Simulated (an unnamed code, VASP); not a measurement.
## Hf2TaCS2O2 in VASP and in the unnamed code

```xyz
8
Lattice="3.2902 0.0000 0.0000 -1.6451 2.8494 0.0000 0.0000 0.0000 25.9000" Properties=species:S:1:pos:R:3 pbc="T T T"
S     1.6451    0.9498    7.7675
S     1.6451    0.9498   10.9123
Ta    0.0000    1.8996    9.3409
O     0.0000    1.8996   13.6663
O     1.6451    0.9498   18.2328
Hf    1.6451    0.9498   14.5575
Hf    0.0000    1.8996   17.3115
C     0.0000    0.0000   15.9413
```

Alike in both runs: task single point; functional PBE; k mesh 12 × 12 × 1; occupations gaussian, width 0.04 eV; no spin polarisation.

|  | VASP | unnamed code |
| --- | --- | --- |
| version | VASP 6.6.1 | unnamed code |
| potentials or method | VASP PAW PBE potentials, release 64 (S, Ta_pv, O, Hf_pv, C) | scalar-relativistic, plane waves, PAW |
| plane-wave cutoff (eV) | 520 | 420 |
| valence electrons in the cell | 59 | 93 |

|  | VASP | unnamed code | unnamed code less VASP |
| --- | --- | --- | --- |
| gap on the k mesh at the Fermi level (eV) | none | none | - |
| rms of the force components (eV/Å) | 0.048 | 0.032 | -0.0162 |

A gap of «none» marks a metal or a gap that the smearing closes. VASP's potentials hold 59 valence electrons a cell and the unnamed code's 93, so a difference there can come from the potentials and not from the codes. The unnamed code's warnings: xc potential rough in thin density.

Spin-orbit coupling is off throughout.

Cost of the runs:

|  | VASP | unnamed code |
| --- | --- | --- |
| wall time | not given | 14 s |
| run on | 1 core | 2 threads |
| processor | AMD EPYC 7R43 (Zen 3) | Intel Xeon 6975P-C (Granite Rapids) |
| launch command | `mpirun -np 1 vasp_std > vasp.out` | `dft run input.yaml --threads 2 --pin off --max-ram 5120MiB --backend cpu --events-out ev --progress --plain --runs-dir out` |

Each time is that of a single run on a shared host, so it is rough. A run may also have computed things that aren't shown. The unnamed code was a development build.
